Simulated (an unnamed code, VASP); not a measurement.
## WSe2 in VASP and in the unnamed code

POSCAR

```
WSe2
1.0
    3.2981433272      0.0000000000      0.0000000000
   -1.6490716636      2.8562759067      0.0000000000
    0.0000000000      0.0000000000     44.8155508752
W Se
2 4
Direct
    0.3333333333      0.6666666667      0.2323925312
    0.0000000000      0.0000000000      0.3923905954
    0.6666666667      0.3333333333      0.2695663017
    0.6666666667      0.3333333333      0.1952397137
    0.6666666667      0.3333333333      0.4295434129
    0.6666666667      0.3333333333      0.3552168250
```

INCAR.step1

```
PREC = Accurate
ENCUT = 440
ISMEAR = 0
SIGMA = 0.01
LREAL = F
LASPH = T
NELM = 120
LDIPOL = T
IDIPOL = 3
DIPOL = 0.5 0.5 0.312
NBANDS = 35
GGA = PE
ALGO = Normal
EDIFF = 1E-5
LWAVE = T
LCHARG = F
GGA_COMPAT = F
NELMDL = -8
```

Contents of INCAR.step2:

```
PREC = Accurate
ENCUT = 440
EDIFF = 1E-6
ISMEAR = 0
SIGMA = 0.01
LREAL = F
LASPH = T
NELM = 120
ALGO = Normal
ISIF = 2
LWAVE = F
LCHARG = F
LDIPOL = T
IDIPOL = 3
DIPOL = 0.5 0.5 0.312
METAGGA = R2SCAN
LMIXTAU = T
NBANDS = 35
ISTART = 1
GGA_COMPAT = F
```

The input KPOINTS:

```
Automatic mesh
0
Gamma
  12 12 1
```

Input for the unnamed code:

```yaml
crystal:
  lattice:
    - [3.2981433272, 0.0, 0.0]
    - [-1.6490716636, 2.8562759067, 0.0]
    - [0.0, 0.0, 44.8155508752]
  atoms:
    - { symbol: W, position: [0.3333333333, 0.6666666667, 0.2323925312] }
    - { symbol: Se, position: [0.6666666667, 0.3333333333, 0.2695663017] }
    - { symbol: Se, position: [0.6666666667, 0.3333333333, 0.1952397137] }
    - { symbol: W, position: [0.0, 0.0, 0.3923905954] }
    - { symbol: Se, position: [0.6666666667, 0.3333333333, 0.4295434129] }
    - { symbol: Se, position: [0.6666666667, 0.3333333333, 0.355216825] }
  periodic: [true, true, false]
kpoints:
  mp_grid: { grid: [12, 12, 1] }
  band_path:
    path:
      - [0.0, 0.0, 0.0]
      - [0.5, 0.0, 0.0]
      - [0.3333333333, 0.3333333333, 0.0]
      - [-0.177083, 0.351562, 0.0]
    npoints: 1
hamiltonian:
  xc: r2scan
scf:
  occupations: { method: fixed }
  n_extra_bands: 5
output:
  forces: true
  stress: true
  eigenvalues: true
```

Alike in both runs: task single point; functional r2SCAN; k mesh 12 × 12 × 1; no spin polarisation.

```csv
,VASP,unnamed code
version,VASP 6.6.1,unnamed code
potentials or method,"VASP PAW PBE potentials, release 64 (W_sv, Se)","plane waves, PAW"
plane-wave cutoff (eV),440,500
occupations,"gaussian, width 0.01 eV",fixed
valence electrons in the cell,52,92
```

|  | VASP | unnamed code | unnamed code less VASP |
| --- | --- | --- | --- |
| gap on the k mesh at the Fermi level (eV) | 1.71 | 1.71 | +0.002 |
| rms of the force components (eV/Å) | 0.027 | 0.013 | -0.0135 |

VASP's potentials were made for PBE, not for r2SCAN. VASP's potentials hold 52 valence electrons a cell and the unnamed code's 92, so a difference there can come from the potentials and not from the codes.

Neither program's run includes spin-orbit coupling.

Cost of the runs:

|  | VASP | unnamed code |
| --- | --- | --- |
| wall time | not given | 44 s |
| run on | 1 core | 2 threads |
| processor | virtual AMD Turin | Arm Neoverse V2 |
| launch command | `mpirun -np 1 vasp_std > vasp.out` | `dft run input.yaml --threads 2 --pin off --max-ram 3686MiB --backend cpu --events-out ev --progress --plain --runs-dir out` |

Each time is that of a single run on a shared host, so it is rough. A run may also have computed things that aren't shown. The unnamed code was a development build.
